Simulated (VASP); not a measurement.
# TePdO in VASP: notebook

TePdO is run at these levels: PBE; tasks: single point.

Everything below comes from runs of VASP 6.6.1. Logs are shortened: lines on timing, memory, paths and dates and some standing lists are left out, and cuts for length are marked.

## Step 1: The cell of the first run

The cell holds a slab with vacuum, 3 atoms: a = 3.256 Å, b = 3.256 Å, c = 30.035 Å, α = 90.00°, β = 90.00°, γ = 120.00°.

## Step 2: Single point, PBE

INCAR reads:

```
PREC = Accurate
ENCUT = 520
EDIFF = 1E-6
ISMEAR = -1
SIGMA = 0.2
LREAL = F
LASPH = T
NELM = 120
ALGO = Normal
ISIF = 2
LWAVE = F
LCHARG = T
LDIPOL = T
IDIPOL = 3
DIPOL = 0.5 0.5 0.300
GGA = PE
LELF = T
LVHAR = T
LVACPOTAV = T
NBANDS = 18
GGA_COMPAT = F
NELMDL = -8
```

KPOINTS reads:

```
Automatic mesh
0
Gamma
  6 6 1
```

POSCAR reads:

```
TePdO
1.0
    3.2558741785      0.0000000000      0.0000000000
   -1.6279370892      2.8196697502      0.0000000000
    0.0000000000      0.0000000000     30.0351639208
Pd O Te
1 1 1
Direct
    0.3333333333      0.6666666667      0.3137123627
    0.6666666667      0.3333333333      0.3439610586
    0.6666666667      0.3333333333      0.2412728962
```

Potentials or basis: VASP PAW PBE potentials, release 64 (Pd, O, Te).

On the command line:

```sh
$ cat potpaw_PBE.64/Pd/POTCAR potpaw_PBE.64/O/POTCAR potpaw_PBE.64/Te/POTCAR > POTCAR
$ mpirun -np 1 vasp_std > vasp.out
```

OUTCAR:

```text
PREC = Accurate
   ENCUT = 520
   EDIFF = 1E-6
   ISMEAR = -1
   LREAL = F
   LASPH = T
   NELM = 120
   ISIF = 2
   GGA = PE
   NELMDL = -8

 ion  position               nearest neighbor table
   1  0.333  0.667  0.314-   2 2.09   2 2.09   2 2.09   3 2.88   3 2.88   3 2.88
   2  0.667  0.333  0.344-   1 2.09   1 2.09   1 2.09
   3  0.667  0.333  0.241-   1 2.88   1 2.88   1 2.88

  LATTYP: Found a hexagonal cell.
 ALAT       =     3.2558741785
 C/A-ratio  =     9.2249154218

  Lattice vectors:

 A1 = (   3.2558741785,   0.0000000000,   0.0000000000)
 A2 = (  -1.6279370892,   2.8196697502,   0.0000000000)
 A3 = (   0.0000000000,   0.0000000000,  30.0351639208)

Analysis of symmetry for initial positions (statically):
=====================================================================
 Subroutine PRICEL returns:
 Original cell was already a primitive cell.

 Routine SETGRP: Setting up the symmetry group for a
 hexagonal supercell.

 Subroutine GETGRP returns: Found  6 space group operations
 (whereof  6 operations were pure point group operations)
 out of a pool of 24 trial point group operations.

The static configuration has the point symmetry C_3v.

Analysis of symmetry for dynamics (positions and initial velocities):
=====================================================================
 Subroutine PRICEL returns:
 Original cell was already a primitive cell.

 Routine SETGRP: Setting up the symmetry group for a
 hexagonal supercell.

 Subroutine GETGRP returns: Found  6 space group operations
 (whereof  6 operations were pure point group operations)
 out of a pool of 24 trial point group operations.

The dynamic configuration has the point symmetry C_3v.

 Subroutine INISYM returns: Found  6 space group operations
 (whereof  6 operations are pure point group operations),
 and found     1 'primitive' translations

----------------------------------------------------------------------------------------

                                     Primitive cell

  volume of cell :     275.7375

  direct lattice vectors                    reciprocal lattice vectors
     3.255874179  0.000000000  0.000000000     0.307137176  0.177325731  0.000000000
    -1.627937089  2.819669750  0.000000000     0.000000000  0.354651462  0.000000000
     0.000000000  0.000000000 30.035163921     0.000000000  0.000000000  0.033294308

  length of vectors
     3.255874179  3.255874179 30.035163921     0.354651462  0.354651462  0.033294308
[... 66 lines left out ...]
   LREAL  =      F    real-space projection
   EDIFFG = 0.1E-04   stopping-criterion for IOM
   NSW    =      0    number of steps for IOM
   IBRION =     -1    ionic relax: 0-MD 1-quasi-New 2-CG
   NFREE  =      0    steps in history (QN), initial steepest desc. (CG)
   ISIF   =      2    stress and relaxation
   ISYM   =      2    0-nonsym 1-usesym 2-fastsym
   POTIM  = 0.5000    time-step for ionic-motion
   TEBEG  =    0.0;   TEEND  =   0.0 temperature during run
   PSTRESS=    0.0 pullay stress
   NELECT =      22.0000    total number of electrons
   NUPDOWN=      -1.0000    fix difference up-down
   EMIN   =  10.00;   EMAX   =-10.00  energy-range for DOS
   EFERMI =   0.00;   METHOD = LEGACY
   ISMEAR =    -1;   SIGMA  =   0.20  broadening in eV -4-tet -1-fermi 0-gaus
   EFERMI_NEDOS =   21; number of points for ismear=-14 and -15
   IALGO  =     38    algorithm
   IMIX   =      4    mixing-type and parameters
     AMIX     =   0.40;   BMIX     =  1.00
     AMIX_MAG =   1.60;   BMIX_MAG =  1.00
  volume/ion in A,a.u.               =      91.91       620.26
  Fermi-wavevector in a.u.,A,eV,Ry     =   0.704775  1.331831  6.758118  0.496708
  Thomas-Fermi vector in A             =   1.790108
   LORBIT       =      0    0 simple, 1 ext, 2 COOP (PROOUT), +10 PAW based schemes
   GGA     = PE    functional components
   LHFCALC =     F    Hartree Fock is set to
   AEXX    =    0.0000 exact exchange contribution
   IVDW    =     0    specifies the selected vdW correction
   LEPSILON=     F    determine dielectric tensor
   LRPA    =     F    only Hartree local field effects (RPA)
 non-spin polarized calculation
  energy-cutoff  :      520.00
  volume of cell :      275.74
 maximum number of plane-waves:      7506
   NGX = 13   NGY = 13   NGZ =111

 number of electron      22.0000006 magnetization

 dipolmoment           0.000000      0.000000      0.131131 electrons x Angstroem

 Free energy of the ion-electron system (eV)
  ---------------------------------------------------
  ext. energy  EPLUGINS =         0.00000000
  ---------------------------------------------------
  free energy    TOTEN  =       -12.80642883 eV

  energy without entropy =      -12.32457561  energy(sigma->0) =      -12.56550222

 E-fermi :  -3.1157     XC(G=0):  -2.5081

 val. band max:       -3.1715916675   @ k =   0.3333   0.0000   0.0000
 cond. band min:      -3.0804370446   @ k =   0.3333   0.1667   0.0000
 fundamental gap:      0.0911546230
 Fermi energy:        -3.1157091593

 k-point     1 :       0.0000    0.0000    0.0000
  band No.  band energies     occupation
      1     -21.2454      2.00000
      2     -16.7851      2.00000
      3      -8.7262      2.00000
      4      -8.5080      2.00000
      5      -8.5080      2.00000
      6      -7.3260      2.00000
[... 124 lines left out ...]
      5      -7.7224      2.00000
      6      -7.5935      2.00000
[... 10 lines left out ...]
     17       5.9531      0.00000
     18       6.1479      0.00000

------------------------ aborting loop because EDIFF is reached ----------------------------------------

  FORCE on cell =-STRESS in cart. coord.  units (eV):
  Direction    XX          YY          ZZ          XY          YZ          ZX
  --------------------------------------------------------------------------------------
  -------------------------------------------------------------------------------------
  Total        0.8226864      0.8226864      0.9594206      0.0000000     -0.0000000      0.0000000
  in kB        4.7802326      4.7802326      5.5747287      0.0000000     -0.0000000      0.0000000
  external PRESSURE =       5.0450646 kB  Pullay stress =       0.0000000 kB

 VOLUME and BASIS-vectors are now :
 -----------------------------------------------------------------------------
  energy-cutoff  :      520.00
  volume of cell :      275.74
      direct lattice vectors                 reciprocal lattice vectors
     3.255874179  0.000000000  0.000000000     0.307137176  0.177325731  0.000000000
    -1.627937089  2.819669750  0.000000000     0.000000000  0.354651462  0.000000000
     0.000000000  0.000000000 30.035163921     0.000000000  0.000000000  0.033294308

 POSITION                                       TOTAL-FORCE (eV/Angst)
 -----------------------------------------------------------------------------------
     -0.00000      1.87978      9.42240         0.000000     -0.000000     -0.148475
      1.62794      0.93989     10.33093        -0.000000      0.000000      0.423621
      1.62794      0.93989      7.24667         0.000000      0.000000     -0.275146
 -----------------------------------------------------------------------------------
    total drift:                               -0.000000     -0.000000     -0.000194

  FREE ENERGIE OF THE ION-ELECTRON SYSTEM (eV)
  ---------------------------------------------------
  free  energy   TOTEN  =       -12.8064288304 eV

  energy  without entropy=      -12.3245756095  energy(sigma->0) =      -12.56550222

 vacuum level on the upper side and lower side of the slab         3.743         1.161
```

stdout:

```text
POSCAR found type information on POSCAR PdO Te
 POSCAR found :  3 types and       3 ions
 scaLAPACK will be used
 LDA part: xc-table for (Slater+PW92), standard interpolation
 POSCAR, INCAR and KPOINTS ok, starting setup
 FFT: planning ... GRIDC
 FFT: planning ... GRID_SOFT
 FFT: planning ... GRID
 WAVECAR not read
 entering main loop
 -----------------------------------------------------------------------------
|                                                                             |
|           W    W    AA    RRRRR   N    N  II  N    N   GGGG   !!!           |
|           W    W   A  A   R    R  NN   N  II  NN   N  G    G  !!!           |
|           W    W  A    A  R    R  N N  N  II  N N  N  G       !!!           |
|           W WW W  AAAAAA  RRRRR   N  N N  II  N  N N  G  GGG   !            |
|           WW  WW  A    A  R   R   N   NN  II  N   NN  G    G                |
|           W    W  A    A  R    R  N    N  II  N    N   GGGG   !!!           |
|                                                                             |
|     Did not find any points to average over, which means that no vacuum     |
|     field-free region was found. Please increase the size of  your cell     |
|     in the dimension of the dipole correction to obtain accurate            |
|     workfunction values.                                                    |
|                                                                             |
 -----------------------------------------------------------------------------
```

Run time: 72 s. Hardware: 1 thread of Intel Xeon 8481C, shared host; peak memory 0.37 GiB.

Results:

```
Free energy            : -12.8064 eV
Largest force          : 0.424 eV/Å
Band gap on the k mesh : zero (bands 11 and 12 overlap by 1.00 eV)
```

Forces on the atoms (eV/Å):
```
Pd   0.000  0.000 -0.148
O    0.000  0.000  0.424
Te   0.000  0.000 -0.275
```

Levels at points of the mesh, in eV from the Fermi level:
```csv
k point,band 9,band 10,band 11,band 12,band 13,band 14
"(0.00, 0.00, 0.00)",-0.38,0.62,0.62,2.74,3.25,3.25
"(0.50, 0.00, 0.00)",-2.13,-1.13,-0.67,0.07,1.28,3.67
```

Caveat: the k points lie up to 0.37 Å⁻¹ apart, too coarse for converged energies and pressures of a metal; spin-orbit coupling is left out, which moves the levels of the heavy elements.

## Step 3: Single point, PBE

INCAR reads:

```
PREC = Accurate ; ENCUT = 520
EDIFF = 1E-6 ; ISMEAR = -1
SIGMA = 0.02 ; LREAL = F
LASPH = T ; NELM = 120
ALGO = Normal ; ISIF = 2
LWAVE = F ; LCHARG = F
LDIPOL = T ; IDIPOL = 3
DIPOL = 0.5 0.5 0.300 ; GGA = PE
NBANDS = 18 ; GGA_COMPAT = F
NELMDL = -8
```

KPOINTS reads:

```
regular mesh
0
Gamma
  8 8 1
```

POSCAR is that of step 2.

Potentials or basis: VASP PAW PBE potentials, release 64 (Pd, O, Te).

On the command line:

```sh
$ cat potpaw_PBE.64/Pd/POTCAR potpaw_PBE.64/O/POTCAR potpaw_PBE.64/Te/POTCAR > POTCAR
$ mpirun -np 1 vasp_std > vasp.out
```

OUTCAR:

```text
PREC = Accurate
   ENCUT = 520
   EDIFF = 1E-6
   ISMEAR = -1
   LREAL = F
   LASPH = T
   NELM = 120
   ISIF = 2
   GGA = PE
   NELMDL = -8

 ion  position               nearest neighbor table
   1  0.333  0.667  0.314-   2 2.09   2 2.09   2 2.09   3 2.88   3 2.88   3 2.88
   2  0.667  0.333  0.344-   1 2.09   1 2.09   1 2.09
   3  0.667  0.333  0.241-   1 2.88   1 2.88   1 2.88

  LATTYP: Found a hexagonal cell.
 ALAT       =     3.2558741785
 C/A-ratio  =     9.2249154218

[... 391 lines left out ...]
  FORCE on cell =-STRESS in cart. coord.  units (eV):
  Direction    XX          YY          ZZ          XY          YZ          ZX
  --------------------------------------------------------------------------------------
  -------------------------------------------------------------------------------------
  Total        0.9293593      0.9293593      0.3088439      0.0000000     -0.0000000      0.0000000
  in kB        5.4000571      5.4000571      1.7945425      0.0000000     -0.0000000      0.0000000
  external PRESSURE =       4.1982189 kB  Pullay stress =       0.0000000 kB

 VOLUME and BASIS-vectors are now :
 -----------------------------------------------------------------------------
  energy-cutoff  :      520.00
  volume of cell :      275.74
      direct lattice vectors                 reciprocal lattice vectors
     3.255874179  0.000000000  0.000000000     0.307137176  0.177325731  0.000000000
    -1.627937089  2.819669750  0.000000000     0.000000000  0.354651462  0.000000000
     0.000000000  0.000000000 30.035163921     0.000000000  0.000000000  0.033294308

 POSITION                                       TOTAL-FORCE (eV/Angst)
 -----------------------------------------------------------------------------------
     -0.00000      1.87978      9.42240        -0.000000     -0.000000     -0.249174
      1.62794      0.93989     10.33093         0.000000      0.000000      0.284080
      1.62794      0.93989      7.24667         0.000000     -0.000000     -0.034906
 -----------------------------------------------------------------------------------
    total drift:                               -0.000000     -0.000000     -0.000110

  FREE ENERGIE OF THE ION-ELECTRON SYSTEM (eV)
  ---------------------------------------------------
  free  energy   TOTEN  =       -12.5570613726 eV

  energy  without entropy=      -12.5452709931  energy(sigma->0) =      -12.55116618

 vacuum level on the upper side and lower side of the slab         3.753         1.115
```

OSZICAR:

```text
N       E                     dE             d eps       ncg     rms          rms(c)
DAV:   1     0.176374102004E+03    0.17637E+03   -0.74483E+03   360   0.884E+02
DAV:   2     0.988114203118E+01   -0.16649E+03   -0.15035E+03   480   0.182E+02
DAV:   3    -0.145090119336E+02   -0.24390E+02   -0.23790E+02   456   0.804E+01
[... 21 lines left out ...]
DAV:  25    -0.125570505999E+02   -0.10749E-04   -0.67492E-07   316   0.335E-03    0.131E-03
DAV:  26    -0.125570539415E+02   -0.33416E-05   -0.87684E-08   342   0.131E-03    0.367E-04
DAV:  27    -0.125570592600E+02   -0.53185E-05   -0.17877E-07   318   0.163E-03    0.625E-04
DAV:  28    -0.125570604808E+02   -0.12208E-05   -0.23902E-08   330   0.642E-04    0.622E-04
DAV:  29    -0.125570613726E+02   -0.89179E-06   -0.15278E-08   326   0.563E-04
   1 F= -.12557061E+02 E0= -.12551166E+02  d E =-.117904E-01
```

Run time: 2.6 min. Hardware: 1 thread of Intel Xeon 8481C, shared host; peak memory 0.38 GiB.

What came out:

```
Free energy            : -12.5571 eV
Largest force          : 0.284 eV/Å
Band gap on the k mesh : zero (bands 11 and 12 overlap by 0.84 eV)
```

Forces on the atoms (eV/Å):
```
Pd   0.000  0.000 -0.249
O    0.000  0.000  0.284
Te   0.000  0.000 -0.035
```

Caveat: spin-orbit coupling is left out, which moves the levels of the heavy elements.

The gap in the log of VASP goes by the Fermi energy; the results here count the filled bands.